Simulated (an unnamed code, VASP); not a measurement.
**Two plane-wave programs on SnH2**

```
Sn H
1.0
     3.03819   -0.00045   -0.00028
    -1.51863    2.84113    0.00022
    -0.18029   -0.50052   17.39985
Sn H
2 4
Direct
  0.01650 0.03519 0.00055
  0.98208 0.95146 0.49948
  0.89599 0.94561 0.23493
  0.97462 0.07243 0.73461
  0.09991 0.05235 0.26512
  0.03091 0.94296 0.76531
```

Change from the starting cell: the structure that the rattled cell fell into.

Alike in both runs: functional PBE; k mesh 12 × 12 × 2; occupations gaussian, width 0.1 eV; no spin polarisation.

The unnamed code relaxed the structure, and its values are those at the end. VASP's run is a single point on that final structure, the one shown.

```csv
,VASP,unnamed code
version,VASP 6.6.1,unnamed code
potentials or method,"VASP PAW PBE potentials, release 64 (Sn_d, H)","scalar-relativistic, plane waves, PAW"
plane-wave cutoff (eV),520,420
valence electrons in the cell,32,32
```

The unnamed code gave:

| Property | Result |
| --- | --- |
| gap on the k mesh at the Fermi level (eV) | none |
| pressure (GPa) | 0.0 |
| rms of the force components (eV/Å) | 0.001 |

Q: Which values does VASP return?

A: gap on the k mesh at the Fermi level (eV): none; pressure (GPa): -0.1; rms of the force components (eV/Å): 0.005.

A gap of «none» marks a metal or a gap that the smearing closes. The functional is the same, so the differences come from potentials, cutoffs and numerics.

Run times:

- unnamed code: 129 s of wall time on 1 thread of an Arm Neoverse V1, started by `dft run input.yaml --threads 1 --pin off --max-ram 2560MiB --backend cpu --events-out ev --progress --plain --runs-dir out`.

Each time is that of a single run on a host shared with other jobs, which can slow it. The unnamed code's time covers its whole relaxation, of 3 steps. The unnamed code was a development build.
